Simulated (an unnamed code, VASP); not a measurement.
**SiO2 in VASP and in the unnamed code**

```
CELL_PARAMETERS angstrom
4.04653 0.00000 0.00000
0.00000 4.99935 0.00000
0.00000 0.00000 4.46237
ATOMIC_POSITIONS crystal
Si 0.50000 0.34773 0.75000
Si 0.00000 0.15227 0.25000
Si 0.50000 0.65227 0.25000
Si 0.00000 0.84773 0.75000
O 0.26822 0.61716 0.58042
O 0.76822 0.88284 0.41958
O 0.23178 0.88284 0.08042
O 0.73178 0.61716 0.91958
O 0.26822 0.38284 0.08042
O 0.76822 0.11716 0.91958
O 0.23178 0.11716 0.58042
O 0.73178 0.38284 0.41958
```

Alike in both runs: task single point; functional LDA; k mesh 6 × 4 × 6; occupations gaussian, width 0.05 eV; no spin polarisation.

|  | VASP | unnamed code |
| --- | --- | --- |
| version | VASP 6.6.1 | unnamed code |
| potentials or method | VASP PAW LDA potentials, release 64 (Si, O) | scalar-relativistic, plane waves, PAW |
| plane-wave cutoff (eV) | 600 | 420 |
| valence electrons in the cell | 64 | 64 |

|  | VASP | unnamed code | unnamed code less VASP |
| --- | --- | --- | --- |
| gap on the k mesh at the Fermi level (eV) | 6.10 | 6.09 | -0.010 |
| least direct gap on the mesh (eV) | 6.10 | 6.09 | -0.010 |
| pressure (GPa) | 0.6 | 0.0 | -0.65 |
| traceless stress, the component that is largest in VASP (GPa) | 0.27 | 0.00 | -0.273 |
| rms of the force components (eV/Å) | 0.014 | 0.002 | -0.0117 |

LDA's correlation is that of Perdew and Zunger in VASP and of Perdew and Wang (1992) in the unnamed code. Atom by atom the forces differ by 0.015 eV/Å (rms over components).

Time and hardware:

|  | VASP | unnamed code |
| --- | --- | --- |
| wall time | not given | 6.9 s |
| run on | 1 core | 2 threads |
| processor | virtual AMD Turin | Arm Neoverse V2 |
| launch command | `mpirun -np 1 vasp_std > vasp.out` | `dft run input.yaml --threads 2 --pin off --max-ram 5120MiB --backend cpu --events-out ev --progress --plain --runs-dir out` |

Each time is that of a single run on a shared host, so it is rough. A run may also have computed things that aren't shown. The unnamed code was a development build. These times show the scale of the cost.
